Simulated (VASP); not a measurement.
# P2C2O (P-3m1) in VASP: further runs

P2C2O is run at these levels: PBE+D3(BJ); tasks: single point, relaxation of cell and atoms.

Everything below comes from runs of VASP 6.6.1. Logs are shortened: lines on timing, memory, paths and dates and some standing lists are left out, and cuts for length are marked.

### 1 The cell of the first run

It takes space group P-3m1 (No. 164, trigonal). Conventional cell: a = 2.871 Å, b = 2.871 Å, c = 7.241 Å, α = 90.00°, β = 90.00°, γ = 120.00°. Within 2.3 Å of P (site symmetry 3m) lie 3 C at 1.75 Å and 3 O at 2.28 Å. Within 2.3 Å of C (site symmetry 3m) lie 3 P at 1.75 Å. Within 3.0 Å of O (site symmetry -3m) lie 6 P at 2.28 Å and 6 C at 2.69 Å and 6 O at 2.87 Å.

The cell was generated, and may not be a known phase.

### 2 Single point, PBE+D3(BJ)

Input file INCAR:

```
SYSTEM = P2C2O
PREC = Accurate
ENCUT = 520
EDIFF = 1E-7
ISMEAR = 0
SIGMA = 0.1
LREAL = .False.
LASPH = .True.
NELM = 100
ALGO = Normal
ISIF = 2
LWAVE = .False.
LCHARG = .False.
GGA = PE
IVDW = 12
NBANDS = 20
```

Input file KPOINTS:

```
regular mesh
0
Gamma
  18 18 6
  0 0 0
```

Input file POSCAR:

```
P2C2O
1.0
    2.8709055488      0.0000000000      0.0000000000
   -1.4354527744      2.4862771372      0.0000000000
    0.0000000000      0.0000000000      7.2414528382
P C O
2 2 1
Direct
    0.3333333333      0.6666666667      0.2166617946
    0.6666666667      0.3333333333      0.7833382054
    0.3333333333      0.6666666667      0.7067652626
    0.6666666667      0.3333333333      0.2932347374
    0.0000000000      0.0000000000      0.0000000000
```

Potentials or basis: VASP PAW PBE potentials, release 64 (P, C, O).

Command:

```bash
> cat potpaw_PBE.64/P/POTCAR potpaw_PBE.64/C/POTCAR potpaw_PBE.64/O/POTCAR > POTCAR
> mpirun -np 1 vasp_std > vasp.out
```

OUTCAR:

```text
SYSTEM = P2C2O
   PREC = Accurate
   ENCUT = 520
   EDIFF = 1E-7
   ISMEAR = 0
   LREAL = .False.
   LASPH = .True.
   NELM = 100
   ISIF = 2
   GGA = PE
   IVDW = 12
 IVDW          = 12

 ion  position               nearest neighbor table
   1  0.333  0.667  0.217-   4 1.75   4 1.75   4 1.75   5 2.28   5 2.28   5 2.28
   2  0.667  0.333  0.783-   3 1.75   3 1.75   3 1.75   5 2.28   5 2.28   5 2.28
   3  0.333  0.667  0.707-   2 1.75   2 1.75   2 1.75
   4  0.667  0.333  0.293-   1 1.75   1 1.75   1 1.75
   5  0.000  0.000  0.000-   1 2.28   2 2.28   2 2.28   1 2.28   2 2.28   1 2.28

  LATTYP: Found a hexagonal cell.
 ALAT       =     2.8709055488
 C/A-ratio  =     2.5223584389

  Lattice vectors:

 A1 = (   2.8709055488,   0.0000000000,   0.0000000000)
 A2 = (  -1.4354527744,   2.4862771372,   0.0000000000)
 A3 = (   0.0000000000,   0.0000000000,   7.2414528382)

Analysis of symmetry for initial positions (statically):
=====================================================================
 Subroutine PRICEL returns:
 Original cell was already a primitive cell.

 Routine SETGRP: Setting up the symmetry group for a
 hexagonal supercell.

 Subroutine GETGRP returns: Found 12 space group operations
 (whereof 12 operations were pure point group operations)
 out of a pool of 24 trial point group operations.

The static configuration has the point symmetry D_3d.

Analysis of symmetry for dynamics (positions and initial velocities):
=====================================================================
 Subroutine PRICEL returns:
 Original cell was already a primitive cell.

 Routine SETGRP: Setting up the symmetry group for a
 hexagonal supercell.

 Subroutine GETGRP returns: Found 12 space group operations
 (whereof 12 operations were pure point group operations)
 out of a pool of 24 trial point group operations.

The dynamic configuration has the point symmetry D_3d.

 Subroutine INISYM returns: Found 12 space group operations
 (whereof 12 operations are pure point group operations),
 and found     1 'primitive' translations

----------------------------------------------------------------------------------------

                                     Primitive cell

  volume of cell :      51.6885

  direct lattice vectors                    reciprocal lattice vectors
     2.870905549  0.000000000  0.000000000     0.348322152  0.201103888  0.000000000
    -1.435452774  2.486277137  0.000000000     0.000000000  0.402207777  0.000000000
     0.000000000  0.000000000  7.241452838     0.000000000  0.000000000  0.138093836

  length of vectors
     2.870905549  2.870905549  7.241452838     0.402207777  0.402207777  0.138093836

  position of ions in fractional coordinates (direct lattice)
     0.333333333  0.666666667  0.216661795
     0.666666667  0.333333333  0.783338205
     0.333333333  0.666666667  0.706765263
     0.666666667  0.333333333  0.293234737
     0.000000000  0.000000000  0.000000000

  ion indices of the primitive-cell ions
   primitive index   ion index
                 1           1
                 2           2
                 3           3
                 4           4
                 5           5

----------------------------------------------------------------------------------------

 KPOINTS: regular mesh

Automatic generation of k-mesh.
 Grid dimensions read from file:
 generate k-points for:   18   18    6

 Generating k-lattice:

  Cartesian coordinates                     Fractional coordinates (reciprocal lattice)
     0.019351231  0.011172438  0.000000000     0.055555556  0.000000000  0.000000000
     0.000000000  0.022344876  0.000000000     0.000000000  0.055555556  0.000000000
     0.000000000  0.000000000  0.023015639     0.000000000  0.000000000  0.166666667

  Length of vectors
     0.022344876  0.022344876  0.023015639

  Shift w.r.t. Gamma in fractional coordinates (k-lattice)
     0.000000000  0.000000000  0.000000000

 Subroutine IBZKPT returns following result:
 ===========================================

 Found    202 irreducible k-points:

 Following reciprocal coordinates:
            Coordinates               Weight
  0.000000  0.000000  0.000000      1.000000
  0.055556  0.000000  0.000000      6.000000
  0.111111  0.000000  0.000000      6.000000
  0.166667  0.000000  0.000000      6.000000
  0.222222 -0.000000  0.000000      6.000000
  0.277778 -0.000000  0.000000      6.000000
[... 16 lines left out ...]
  0.333333  0.111111  0.000000     12.000000
  0.388889  0.111111  0.000000     12.000000
 [... further k-points ...]
   k-points           NKPTS =    202   k-points in BZ     NKDIM =    202   number of bands    NBANDS=     20
   number of dos      NEDOS =    301   number of ions     NIONS =      5
   total plane-waves  NPLWV =  31104
   dimension x,y,z NGX =    24 NGY =   24 NGZ =   54
   dimension x,y,z NGXF=    48 NGYF=   48 NGZF=  108
   ions per type =               2   2   1
   NGX,Y,Z   is equivalent  to a cutoff of  13.90, 13.90, 12.40 a.u.
   NGXF,Y,Z  is equivalent  to a cutoff of  27.80, 27.80, 24.79 a.u.
 SYSTEM =  P2C2O
   PREC   = accura    normal or accurate (medium, high low for compatibility)
   ISTART =      0    job   : 0-new  1-cont  2-samecut
   ICHARG =      2    charge: 1-file 2-atom 10-const
   ISPIN  =      1    spin polarized calculation?
   LNONCOLLINEAR =      F non collinear calculations
   LSORBIT =      F    spin-orbit coupling
   LASPH  =      T    aspherical Exc in radial PAW
   ENCUT  =  520.0 eV  38.22 Ry    6.18 a.u.   5.34  5.34 13.46*2*pi/ulx,y,z
   NELM   =    100;   NELMIN=  2; NELMDL= -5     # of ELM steps
   EDIFF  = 0.1E-06   stopping-criterion for ELM
   LREAL  =      F    real-space projection
   EDIFFG = 0.1E-05   stopping-criterion for IOM
   NSW    =      0    number of steps for IOM
   IBRION =     -1    ionic relax: 0-MD 1-quasi-New 2-CG
   NFREE  =      0    steps in history (QN), initial steepest desc. (CG)
   ISIF   =      2    stress and relaxation
   ISYM   =      2    0-nonsym 1-usesym 2-fastsym
   POTIM  = 0.5000    time-step for ionic-motion
   TEBEG  =    0.0;   TEEND  =   0.0 temperature during run
   PSTRESS=    0.0 pullay stress
   NELECT =      24.0000    total number of electrons
   NUPDOWN=      -1.0000    fix difference up-down
   EMIN   =  10.00;   EMAX   =-10.00  energy-range for DOS
   EFERMI =   0.00;   METHOD = LEGACY
   ISMEAR =     0;   SIGMA  =   0.10  broadening in eV -4-tet -1-fermi 0-gaus
   EFERMI_NEDOS =   21; number of points for ismear=-14 and -15
   IALGO  =     38    algorithm
   IMIX   =      4    mixing-type and parameters
     AMIX     =   0.40;   BMIX     =  1.00
     AMIX_MAG =   1.60;   BMIX_MAG =  1.00
  volume/ion in A,a.u.               =      10.34        69.76
  Fermi-wavevector in a.u.,A,eV,Ry     =   1.267692  2.395591 21.865159  1.607044
  Thomas-Fermi vector in A             =   2.400827
   LORBIT       =      0    0 simple, 1 ext, 2 COOP (PROOUT), +10 PAW based schemes
   GGA     = PE    functional components
   LHFCALC =     F    Hartree Fock is set to
   AEXX    =    0.0000 exact exchange contribution
   IVDW    =    12    specifies the selected vdW correction
   LEPSILON=     F    determine dielectric tensor
   LRPA    =     F    only Hartree local field effects (RPA)
 non-spin polarized calculation
 Gauss-broadening in eV      SIGMA  =   0.10
  energy-cutoff  :      520.00
  volume of cell :       51.69
 maximum number of plane-waves:      1419
 NGX is ok and might be reduce to    24

 number of electron      23.9999995 magnetization

 Free energy of the ion-electron system (eV)
  ---------------------------------------------------
  ext. energy  EPLUGINS =         0.00000000
  ---------------------------------------------------
  free energy    TOTEN  =       -31.91458056 eV

  energy without entropy =      -31.91030247  energy(sigma->0) =      -31.91244151

 E-fermi :   7.0370     XC(G=0): -11.1603

 val. band max:        7.0223598770   @ k =   0.3889   0.1667   0.3333
 cond. band min:       7.0450758406   @ k =   0.5000   0.0000   0.5000
 fundamental gap:      0.0227159636
 Fermi energy:         7.0370344790

 k-point     1 :       0.0000    0.0000    0.0000
  band No.  band energies     occupation
      1     -13.1010      2.00000
      2     -10.5863      2.00000
      3      -8.9020      2.00000
      4       0.0652      2.00000
      5       1.5960      2.00000
      6       4.4559      2.00000
[... 12 lines left out ...]
     19      13.6710      0.00000
     20      14.4329      0.00000

 k-point     2 :       0.0556    0.0000    0.0000
  band No.  band energies     occupation
      1     -13.0528      2.00000
      2     -10.5237      2.00000
      3      -8.8637      2.00000
      4       0.1159      2.00000
      5       1.5863      2.00000
      6       4.0190      2.00000
[... 12 lines left out ...]
     19      13.8984      0.00000
     20      14.4494      0.00000

 k-point     3 :       0.1111    0.0000    0.0000
  band No.  band energies     occupation
      1     -12.9104      2.00000
      2     -10.3360      2.00000
      3      -8.7500      2.00000
      4       0.2625      2.00000
      5       1.5220      2.00000
      6       3.1207      2.00000
[... 12 lines left out ...]
     19      14.4638      0.00000
     20      14.6975      0.00000

 k-point     4 :       0.1667    0.0000    0.0000
  band No.  band energies     occupation
      1     -12.6804      2.00000
      2     -10.0246      2.00000
      3      -8.5650      2.00000
      4       0.4667      2.00000
      5       1.2319      2.00000
      6       2.1872      2.00000
[... 429 lines left out ...]
 k-point    23 :       0.3333    0.1111    0.0000
  band No.  band energies     occupation
      1     -11.2205      2.00000
      2      -7.4592      2.00000
      3      -7.1715      2.00000
      4      -3.0799      2.00000
      5      -2.7942      2.00000
      6       0.4122      2.00000
[... 12 lines left out ...]
     19      16.3348      0.00000
     20      17.7977      0.00000

 k-point    24 :       0.3889    0.1111    0.0000
  band No.  band energies     occupation
      1     -10.9882      2.00000
      2      -6.8270      2.00000
      3      -6.6822      2.00000
      4      -4.0358      2.00000
      5      -3.6262      2.00000
      6       0.4140      2.00000
[... 12 lines left out ...]
     19      16.7210      0.00000
     20      17.9631      0.00000

 [... further k-points ...]

------------------------ aborting loop because EDIFF is reached ----------------------------------------

 Edisp (eV)   -1.39471

 E8    (eV) :    -0.4679

  FORCE on cell =-STRESS in cart. coord.  units (eV):
  Direction    XX          YY          ZZ          XY          YZ          ZX
  --------------------------------------------------------------------------------------
  -------------------------------------------------------------------------------------
  Total      -0.13092    -0.13092    -0.06434    -0.00000    -0.00000     0.00000
  in kB      -4.05810    -4.05810    -1.99430    -0.00000    -0.00000     0.00000
  external pressure =       -3.37 kB  Pullay stress =        0.00 kB

 VOLUME and BASIS-vectors are now :
 -----------------------------------------------------------------------------
  energy-cutoff  :      520.00
  volume of cell :       51.69
      direct lattice vectors                 reciprocal lattice vectors
     2.870905549  0.000000000  0.000000000     0.348322152  0.201103888  0.000000000
    -1.435452774  2.486277137  0.000000000     0.000000000  0.402207777  0.000000000
     0.000000000  0.000000000  7.241452838     0.000000000  0.000000000  0.138093836

 POSITION                                       TOTAL-FORCE (eV/Angst)
 -----------------------------------------------------------------------------------
     -0.00000      1.65752      1.56895         0.000000     -0.000000      0.036630
      1.43545      0.82876      5.67251         0.000000      0.000000     -0.036630
     -0.00000      1.65752      5.11801         0.000000     -0.000000      0.031471
      1.43545      0.82876      2.12345        -0.000000      0.000000     -0.031471
      0.00000      0.00000      0.00000         0.000000      0.000000      0.000000
 -----------------------------------------------------------------------------------
    total drift:                                0.000000      0.000000     -0.000000

  FREE ENERGIE OF THE ION-ELECTRON SYSTEM (eV)
  ---------------------------------------------------
  free  energy   TOTEN  =       -33.3092931938 eV

  energy  without entropy=      -33.3050151036  energy(sigma->0) =      -33.30715415
```

It took 82 s on 1 thread of Intel Xeon 6975P-C (Granite Rapids), shared host; peak memory 0.32 GiB.

Results:

* Free energy: -33.3093 eV
* Pressure: -0.3 GPa
* Largest force: 0.037 eV/Å
* Band gap on the k mesh: zero (bands 12 and 13 overlap by 0.49 eV)
* Dispersion energy per atom: -0.279 eV

Forces in eV/Å, atoms in the order of the input:
```
P    0.000  0.000  0.037
P    0.000  0.000 -0.037
C    0.000  0.000  0.031
C    0.000  0.000 -0.031
O    0.000  0.000  0.000
```

Caveat: semilocal functionals underestimate gaps, and a narrow one can read as zero.

### 3 Relaxation of cell and atoms, PBE+D3(BJ), collinear spin, ferromagnetic start

This run uses another cell than the first one, of 13.54 Å³/atom.

Input file INCAR:

```
PREC = Accurate
ENCUT = 600
EDIFF = 1E-6
ISMEAR = 0
SIGMA = 0.1
LREAL = False
LASPH = True
NELM = 150
ALGO = Normal
ISIF = 3
LWAVE = False
LCHARG = False
ISPIN = 2
MAGMOM = 0 0 1 1 1
LORBIT = 11
GGA = PE
IVDW = 12
IBRION = 2
NSW = 90
EDIFFG = -0.04
```

Input file KPOINTS:

```
regular mesh
0
Gamma
  6 6 4
```

Input file POSCAR:

```
P2C2O
1.0
    3.6141718500      0.0000000000      0.0000000000
   -1.8070859200      3.1299646300      0.0000000000
    0.0000000000      0.0000000000      5.9835639000
P C O
2 2 1
Direct
    0.3333333300      0.6666666700      0.3764900000
    0.6666666700      0.3333333300      0.6235100000
    0.3333333300      0.6666666700      0.7462999800
    0.6666666700      0.3333333300      0.2537000200
    0.0000000000      0.0000000000      0.0000000000
```

Potentials or basis: VASP PAW PBE potentials, release 64 (P, C, O).

Command:

```bash
> cat potpaw_PBE.64/P/POTCAR potpaw_PBE.64/C/POTCAR potpaw_PBE.64/O/POTCAR > POTCAR
> mpirun -np 1 vasp_std > vasp.out
```

Run time: 13 min. Hardware: 1 thread of Intel Xeon 6975P-C (Granite Rapids), shared host; peak memory 0.28 GiB.

It converged, with:

* Free energy: -33.3242 eV
* Relaxed volume: 10.14 Å³/atom
* Relaxed cell: a = 2.873 Å, b = 2.873 Å, c = 7.088 Å, α = 90.00°, β = 90.00°, γ = 120.00°
* Space group after relaxing (to 0.1 Å): P-3m1 (No. 164)
* Pressure after relaxing: 0.0 GPa
* Largest force after relaxing: 0.028 eV/Å
* Band gap on the k mesh: zero (filled and empty bands overlap)
* Net moment: 0.00 μB per cell
* Valence electrons inside the program's atomic spheres: P 2.41; C 2.55; O 4.92
* Dispersion energy per atom: -0.285 eV

Forces on the atoms (eV/Å):
```
P    0.000  0.000  0.020
P    0.000  0.000 -0.020
C    0.000  0.000  0.028
C    0.000  0.000 -0.028
O    0.000  0.000  0.000
```

Stress tensor (GPa, compression positive):
```
-0.16  0.00  0.00
 0.00 -0.16  0.00
 0.00  0.00  0.37
```

Final structure:
```xyz
5
Lattice="2.8734 0.0000 0.0000 -1.4367 2.4884 0.0000 0.0000 0.0000 7.0879" Properties=species:S:1:pos:R:3 pbc="T T T"
P     0.0000    1.6589    1.5600
P     1.4367    0.8295    5.5279
C     0.0000    1.6589    4.9768
C     1.4367    0.8295    2.1111
O     0.0000    0.0000    0.0000
```

Levels at points of the mesh, in eV from the Fermi level:
Spin up:
```
           k point  band 8  band 9  band 10  band 11  band 12  band 13  band 14  band 15  band 16  band 17
(0.00, 0.00, 0.00)   -2.49   -2.49    -2.06    -2.06     0.05     2.25     4.86     5.04     5.04     5.85
(0.50, 0.00, 0.00)   -4.75   -3.77    -2.05    -1.79    -0.62    -0.45     2.53     2.86     4.96     9.40
(0.00, 0.00, 0.50)   -2.52   -2.52    -2.06    -2.06    -1.34     3.39     4.65     4.96     4.96     5.94
(0.50, 0.00, 0.50)   -4.84   -3.99    -2.80    -2.01     0.08     0.08     2.38     3.20     4.38     9.08
```
Spin down:
```tsv
k point	band 8	band 9	band 10	band 11	band 12	band 13	band 14	band 15	band 16	band 17
(0.00, 0.00, 0.00)	-2.49	-2.49	-2.06	-2.06	0.05	2.25	4.86	5.04	5.04	5.85
(0.50, 0.00, 0.00)	-4.75	-3.77	-2.05	-1.79	-0.62	-0.45	2.53	2.86	4.96	9.40
(0.00, 0.00, 0.50)	-2.52	-2.52	-2.06	-2.06	-1.34	3.39	4.65	4.96	4.96	5.94
(0.50, 0.00, 0.50)	-4.84	-3.99	-2.80	-2.01	0.08	0.08	2.38	3.20	4.38	9.08
```

Caveat: the volume moved by over 15 % at a fixed basis, so the end points are rough.

The gap in the log of VASP goes by the Fermi energy; the results here count the filled bands.